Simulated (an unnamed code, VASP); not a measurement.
One calculation of Sc2InAs3, two programs

File INCAR:

```
  PREC = Accurate
  ENCUT = 520
  EDIFF = 1E-7
  ISMEAR = 0
  SIGMA = 0.1
  LREAL = False
  LASPH = True
  NELM = 60
  ALGO = Normal
  ISIF = 2
  LWAVE = False
  LCHARG = True
  GGA = PE
  LELF = True
  LVHAR = True
  NBANDS = 62
```

KPOINTS

```
regular mesh
0
Gamma
  3 3 2
```

File POSCAR:

```
Sc2InAs3
1.0
    6.2273715600      0.0000000000      0.0000000000
   -3.1136857800      5.3930619700      0.0000000000
    0.0000000000      0.0000000000      7.8116427100
Sc In As
4 2 6
Direct
    0.3333333300      0.6666666700      0.0000000000
    0.6666666700      0.3333333300      0.5000000000
    0.6666666700      0.3333333300      0.0000000000
    0.3333333300      0.6666666700      0.5000000000
    0.0000000000      0.0000000000      0.0000000000
    0.0000000000      0.0000000000      0.5000000000
    0.4799999900      0.9900000100      0.2500000000
    0.4899999800      0.4799999900      0.7500000000
    0.0099999900      0.4899999800      0.2500000000
    0.5200000100      0.0099999900      0.7500000000
    0.5100000200      0.5200000100      0.2500000000
    0.9900000100      0.5100000200      0.7500000000
```

Input for the unnamed code:

```yaml
crystal:
  lattice:
    - [6.22737156, 0.0, 0.0]
    - [-3.11368578, 5.39306197, 0.0]
    - [0.0, 0.0, 7.81164271]
  atoms:
    - { symbol: Sc, position: [0.33333333, 0.66666667, 0.0] }
    - { symbol: Sc, position: [0.66666667, 0.33333333, 0.5] }
    - { symbol: Sc, position: [0.66666667, 0.33333333, 0.0] }
    - { symbol: Sc, position: [0.33333333, 0.66666667, 0.5] }
    - { symbol: In, position: [0.0, 0.0, 0.0] }
    - { symbol: In, position: [0.0, 0.0, 0.5] }
    - { symbol: As, position: [0.47999999, 0.99000001, 0.25] }
    - { symbol: As, position: [0.48999998, 0.47999999, 0.75] }
    - { symbol: As, position: [0.00999999, 0.48999998, 0.25] }
    - { symbol: As, position: [0.52000001, 0.00999999, 0.75] }
    - { symbol: As, position: [0.51000002, 0.52000001, 0.25] }
    - { symbol: As, position: [0.99000001, 0.51000002, 0.75] }
basis:
  ecutwfc: 420
kpoints:
  mp_grid: { grid: [3, 3, 2] }
hamiltonian:
  xc: pbe
scf:
  occupations: { method: gaussian, width: 0.1 }
  lower_state_search: "off"
output:
  forces: true
  stress: true
  eigenvalues: true
```

Change from the starting cell: species swapped into the LaSi2Ru3 type (P6_3/m, No. 176).

Alike in both runs: task single point; functional PBE; k mesh 3 × 3 × 2; occupations gaussian, width 0.1 eV; no spin polarisation.

|  | VASP | unnamed code |
| --- | --- | --- |
| version | VASP 6.6.1 | unnamed code |
| potentials or method | VASP PAW PBE potentials, release 64 (Sc_sv, In_d, As) | scalar-relativistic, plane waves, PAW |
| plane-wave cutoff (eV) | 520 | 420 |
| valence electrons in the cell | 100 | 160 |

The unnamed code gave:

| Item | Value |
| --- | --- |
| gap on the k mesh at the Fermi level (eV) | none |
| pressure (GPa) | 3.8 |
| traceless stress, the component that is largest in VASP (GPa) | 1.52 |
| rms of the force components (eV/Å) | 0.331 |

Problem. Estimate VASP's values.

Solution. gap on the k mesh at the Fermi level (eV): none; pressure (GPa): 4.0; traceless stress, the component that is largest in VASP (GPa): 1.66; rms of the force components (eV/Å): 0.336.

Atom by atom the forces differ by 0.005 eV/Å (rms over components). A gap of «none» marks a metal or a gap that the smearing closes. VASP's potentials hold 100 valence electrons a cell and the unnamed code's 160, so a difference there can come from the potentials and not from the codes.

The k mesh is coarse, so the values compare programs but aren't converged.

Run times:

- unnamed code: 7.5 s of wall time on 1 thread of an Arm Neoverse V2, started by `dft run input.yaml --threads 1 --pin off --max-ram 2560MiB --backend cpu --events-out ev --progress --plain --runs-dir out`.

Each time is that of a single run on a shared host, so it is rough. A run may also have computed things that aren't shown. The unnamed code was a development build. These times show the scale of the cost.
